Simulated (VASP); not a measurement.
# Tb2As2Ir (P4/mmm) in VASP: relaxation of cell and atoms with PBE

Aim: the relaxation of cell and atoms of Tb2As2Ir with PBE.

Everything below comes from runs of VASP 6.6.1. Logs are shortened: lines on timing, memory, paths and dates and some standing lists are left out, and cuts for length are marked.

### Step 1. The cell of the first run

The structure is tetragonal, space group P4/mmm (No. 123). Conventional cell: a = 3.591 Å, b = 3.591 Å, c = 8.626 Å, α = 90.00°, β = 90.00°, γ = 90.00°. Tb (site symmetry 4mm) has 5 As at 2.69 to 3.01 Å and 5 Tb at 3.24 to 3.59 Å and 4 Ir at 3.70 Å within 3.8 Å. As (site symmetry 4/mmm) has 4 Ir at 2.54 Å and 2 Tb at 2.69 Å within 3.4 Å. Within 4.0 Å of As (site symmetry 4/mmm) lie 8 Tb at 3.01 Å and 4 As at 3.59 Å. Ir (site symmetry 4/mmm) has 4 As at 2.54 Å within 3.4 Å.

The cell was generated, and may not be a known phase.

### Step 2. Relaxation of cell and atoms, PBE

File INCAR:

```
SYSTEM = Tb2As2Ir
PREC     = Accurate       ! precision mode
ENCUT    = 500            ! plane-wave cutoff, eV
EDIFF    = 1E-7           ! SCF threshold, eV
ISMEAR   = 0              ! smearing method
SIGMA    = 0.1            ! smearing width, eV
LREAL    = .False.        ! projectors in reciprocal space
LASPH    = .True.         ! aspherical terms in the spheres
NELM     = 200            ! most SCF steps
ALGO     = Normal         ! electronic algorithm
ISIF     = 3              ! what is computed and relaxed
LWAVE    = .False.        ! write WAVECAR
LCHARG   = .False.        ! write CHGCAR
GGA      = PE             ! functional
IBRION   = 2              ! ionic algorithm
NSW      = 100            ! ionic steps
EDIFFG   = -0.01          ! ionic threshold
GGA_COMPAT= .False.      
NELMIN   = 4            
LMAXMIX  = 6              ! l up to which the mixer works
```

File KPOINTS:

```
Automatic mesh
0
Gamma
  10 10 6
  0 0 0
```

File POSCAR:

```
Tb2As2Ir
1.0
    3.5905060254      0.0000000000      0.0000000000
    0.0000000000      3.5905060254      0.0000000000
    0.0000000000      0.0000000000      8.6259599396
Tb As Ir
2 2 1
Direct
    0.5000000000      0.5000000000      0.6878686538
    0.5000000000      0.5000000000      0.3121313462
    0.5000000000      0.5000000000      0.0000000000
    0.0000000000      0.0000000000      0.5000000000
    0.0000000000      0.0000000000      0.0000000000
```

Potentials or basis: VASP PAW PBE potentials, release 64 (Tb_3, As, Ir), 4f in core.

The run is started by

```sh
> cat potpaw_PBE.64/Tb_3/POTCAR potpaw_PBE.64/As/POTCAR potpaw_PBE.64/Ir/POTCAR > POTCAR
> mpirun -np 1 vasp_std > vasp.out
```

OUTCAR:

```text
SYSTEM = Tb2As2Ir
   PREC = Accurate
   ENCUT = 500
   EDIFF = 1E-7
   ISMEAR = 0
   LREAL = .False.
   LASPH = .True.
   NELM = 200
   ISIF = 3
   GGA = PE
   IBRION = 2
   NSW = 100
   EDIFFG = -0.01
   NELMIN = 4

 ion  position               nearest neighbor table
   1  0.500  0.500  0.688-   3 2.69   4 3.01   4 3.01   4 3.01   4 3.01   2 3.24
   2  0.500  0.500  0.312-   3 2.69   4 3.01   4 3.01   4 3.01   4 3.01   1 3.24
   3  0.500  0.500  0.000-   5 2.54   5 2.54   5 2.54   5 2.54   1 2.69   2 2.69
   4  0.000  0.000  0.500-   1 3.01   2 3.01   1 3.01   2 3.01   1 3.01   2 3.01   1 3.01   2 3.01

   5  0.000  0.000  0.000-   3 2.54   3 2.54   3 2.54   3 2.54

  LATTYP: Found a simple tetragonal cell.
 ALAT       =     3.5905060254
 C/A-ratio  =     2.4024357231

  Lattice vectors:

 A1 = (   3.5905060254,   0.0000000000,   0.0000000000)
 A2 = (   0.0000000000,   3.5905060254,   0.0000000000)
 A3 = (   0.0000000000,   0.0000000000,   8.6259599396)

Analysis of symmetry for initial positions (statically):
=====================================================================
 Subroutine PRICEL returns:
 Original cell was already a primitive cell.

 Routine SETGRP: Setting up the symmetry group for a
 simple tetragonal supercell.

 Subroutine GETGRP returns: Found 16 space group operations
 (whereof 16 operations were pure point group operations)
 out of a pool of 16 trial point group operations.

The static configuration has the point symmetry D_4h.

Analysis of symmetry for dynamics (positions and initial velocities):
=====================================================================
 Subroutine PRICEL returns:
 Original cell was already a primitive cell.

 Routine SETGRP: Setting up the symmetry group for a
 simple tetragonal supercell.

 Subroutine GETGRP returns: Found 16 space group operations
 (whereof 16 operations were pure point group operations)
 out of a pool of 16 trial point group operations.

The dynamic configuration has the point symmetry D_4h.

 Subroutine INISYM returns: Found 16 space group operations
 (whereof 16 operations are pure point group operations),
 and found     1 'primitive' translations

----------------------------------------------------------------------------------------

                                     Primitive cell

  volume of cell :     111.2036

  direct lattice vectors                    reciprocal lattice vectors
     3.590506025  0.000000000  0.000000000     0.278512275  0.000000000  0.000000000
[... 103 lines left out ...]
   NELECT =      37.0000    total number of electrons
   NUPDOWN=      -1.0000    fix difference up-down
   EMIN   =  10.00;   EMAX   =-10.00  energy-range for DOS
   EFERMI =   0.00;   METHOD = LEGACY
   ISMEAR =     0;   SIGMA  =   0.10  broadening in eV -4-tet -1-fermi 0-gaus
   EFERMI_NEDOS =   21; number of points for ismear=-14 and -15
   IALGO  =     38    algorithm
   IMIX   =      4    mixing-type and parameters
     AMIX     =   0.40;   BMIX     =  1.00
     AMIX_MAG =   1.60;   BMIX_MAG =  1.00
  volume/ion in A,a.u.               =      22.24       150.09
  Fermi-wavevector in a.u.,A,eV,Ry     =   1.134408  2.143720 17.509076  1.286881
  Thomas-Fermi vector in A             =   2.271112
   LORBIT       =      0    0 simple, 1 ext, 2 COOP (PROOUT), +10 PAW based schemes
   GGA     = PE    functional components
   LHFCALC =     F    Hartree Fock is set to
   AEXX    =    0.0000 exact exchange contribution
   IVDW    =     0    specifies the selected vdW correction
   LEPSILON=     F    determine dielectric tensor
   LRPA    =     F    only Hartree local field effects (RPA)
 conjugate gradient relaxation of ions
 non-spin polarized calculation
 Gauss-broadening in eV      SIGMA  =   0.10
  energy-cutoff  :      500.00
  volume of cell :      111.20
 maximum number of plane-waves:      2848
 NGX is ok and might be reduce to    28

--------------------------------------- Ionic step        1  -------------------------------------------

 number of electron      37.0000007 magnetization

 Free energy of the ion-electron system (eV)
  ---------------------------------------------------
  ext. energy  EPLUGINS =         0.00000000
  ---------------------------------------------------
  free energy    TOTEN  =       -29.95421925 eV

  energy without entropy =      -29.94029202  energy(sigma->0) =      -29.94725564

------------------------ aborting loop because EDIFF is reached ----------------------------------------

  FORCE on cell =-STRESS in cart. coord.  units (eV):
  Direction    XX          YY          ZZ          XY          YZ          ZX
  --------------------------------------------------------------------------------------
  -------------------------------------------------------------------------------------
  Total        0.3369656      0.3369656      0.4683680      0.0000000      0.0000000     -0.0000000
  in kB        4.8548682      4.8548682      6.7480619      0.0000000      0.0000000     -0.0000000
  external PRESSURE =       5.4859328 kB  Pullay stress =       0.0000000 kB
[... 65 lines left out ...]
--------------------------------------- Ionic step        3  -------------------------------------------

 number of electron      37.0000006 magnetization

 Free energy of the ion-electron system (eV)
  ---------------------------------------------------
  ext. energy  EPLUGINS =         0.00000000
  ---------------------------------------------------
  free energy    TOTEN  =       -29.95535261 eV

  energy without entropy =      -29.94131914  energy(sigma->0) =      -29.94833587

 E-fermi :   5.1766     XC(G=0): -10.7250

 val. band max:        5.1600535653   @ k =   0.1000   0.0000   0.3333
 cond. band min:       5.1767365170   @ k =   0.4000   0.2000   0.0000
 fundamental gap:      0.0166829517
 Fermi energy:         5.1766367536

 k-point     1 :       0.0000    0.0000    0.0000
  band No.  band energies     occupation
      1     -17.9340      2.00000
      2     -17.5299      2.00000
      3     -17.5299      2.00000
      4     -17.4742      2.00000
      5     -17.4742      2.00000
      6     -17.4369      2.00000
[... 589 lines left out ...]
     21       6.0697      0.00000
     22       6.4593      0.00000

 [... further k-points ...]

------------------------ aborting loop because EDIFF is reached ----------------------------------------

  FORCE on cell =-STRESS in cart. coord.  units (eV):
  Direction    XX          YY          ZZ          XY          YZ          ZX
  --------------------------------------------------------------------------------------
  -------------------------------------------------------------------------------------
  Total       -0.0172919     -0.0172919      0.0353283      0.0000000      0.0000000      0.0000000
  in kB       -0.2477055     -0.2477055      0.5060741      0.0000000      0.0000000      0.0000000
  external PRESSURE =       0.0035544 kB  Pullay stress =       0.0000000 kB
[... 20 lines left out ...]
  FREE ENERGIE OF THE ION-ELECTRON SYSTEM (eV)
  ---------------------------------------------------
  free  energy   TOTEN  =       -29.9553526092 eV

  energy  without entropy=      -29.9413191382  energy(sigma->0) =      -29.94833587

 reached required accuracy - stopping structural energy minimisation
```

OSZICAR:

```text
N       E                     dE             d eps       ncg     rms          rms(c)
DAV:   1     0.214295478537E+03    0.21430E+03   -0.16038E+04  3736   0.145E+03
DAV:   2    -0.595297573655E+01   -0.22025E+03   -0.21531E+03  3720   0.402E+02
DAV:   3    -0.298150973149E+02   -0.23862E+02   -0.23138E+02  5274   0.849E+01
DAV:   4    -0.309205204616E+02   -0.11054E+01   -0.10644E+01  4756   0.165E+01
[... 31 lines left out ...]
DAV:   5    -0.299553480061E+02    0.26288E-04   -0.19476E-04  5188   0.103E-01    0.472E-02
DAV:   6    -0.299553532923E+02   -0.52861E-05   -0.24018E-05  5182   0.379E-02    0.281E-02
DAV:   7    -0.299553525037E+02    0.78861E-06   -0.12223E-05  5142   0.229E-02    0.358E-03
DAV:   8    -0.299553526032E+02   -0.99544E-07   -0.13491E-06  4940   0.646E-03    0.142E-03
DAV:   9    -0.299553526092E+02   -0.59899E-08   -0.61606E-08  2378   0.186E-03
   3 F= -.29955353E+02 E0= -.29948336E+02  d E =-.113336E-02
```

CONTCAR:

```text
Tb2As2Ir
   1.00000000000000
     3.5966090212912007    0.0000000000000000   -0.0000000000000000
     0.0000000000000000    3.5966090212912007    0.0000000000000000
    -0.0000000000000000    0.0000000000000000    8.6463395776153131
  Tb              As              Ir
     2     2     1
Direct
     0.5000000000000000    0.5000000000000000    0.6878049864333202
     0.5000000000000000    0.5000000000000000    0.3121950135666797
     0.5000000000000000    0.5000000000000000    0.0000000000000000
     0.0000000000000000    0.0000000000000000    0.5000000000000000
     0.0000000000000000    0.0000000000000000    0.0000000000000000

  0.00000000E+00  0.00000000E+00  0.00000000E+00
  0.00000000E+00  0.00000000E+00  0.00000000E+00
  0.00000000E+00  0.00000000E+00  0.00000000E+00
  0.00000000E+00  0.00000000E+00  0.00000000E+00
  0.00000000E+00  0.00000000E+00  0.00000000E+00
```

Wall time 4.6 min (1 thread of Intel Xeon 6975P-C (Granite Rapids), shared host); peak memory 0.38 GiB.

Results:

* Free energy: -29.9554 eV
* Relaxed volume: 22.37 Å³/atom
* Relaxed cell: a = 3.597 Å, b = 3.597 Å, c = 8.646 Å, α = 90.00°, β = 90.00°, γ = 90.00°
* Space group after relaxing (to 0.1 Å): P4/mmm (No. 123)
* Energy gained by relaxing: 0.2 meV/atom
* Ionic steps: 3
* Pressure after relaxing: 0.0 GPa
* Band gap on the k mesh: zero (an odd number of electrons rules out a gap without spin polarisation)

The path:
```tsv
step	energy change (eV)	largest force (eV/Å)	pressure (GPa)	volume (Å³)
1	0.0000	0.0217	0.55	111.20
2	-0.0002	0.0164	-0.49	112.43
3	-0.0011	0.0015	0.00	111.85
```

Final structure:
```cif
data_structure
_symmetry_space_group_name_H-M 'P 1'
_symmetry_Int_Tables_number 1
_cell_length_a 3.5966
_cell_length_b 3.5966
_cell_length_c 8.6463
_cell_angle_alpha 90.000
_cell_angle_beta 90.000
_cell_angle_gamma 90.000
_cell_volume 111.85
loop_
_atom_site_label
_atom_site_type_symbol
_atom_site_fract_x
_atom_site_fract_y
_atom_site_fract_z
_atom_site_occupancy
Tb1 Tb 0.50000 0.50000 0.68780 1
Tb2 Tb 0.50000 0.50000 0.31220 1
As1 As 0.50000 0.50000 0.00000 1
As2 As 0.00000 0.00000 0.50000 1
Ir1 Ir 0.00000 0.00000 0.00000 1
```

Caveat: the highest band is partly filled, so the run has too few bands; spin-orbit coupling is left out, which moves the levels of the heavy elements; the 4f electrons are frozen in the core, so they carry no moment and show no levels. Spin polarisation is off, so any magnetic state and its effect on volume and gap are missing.
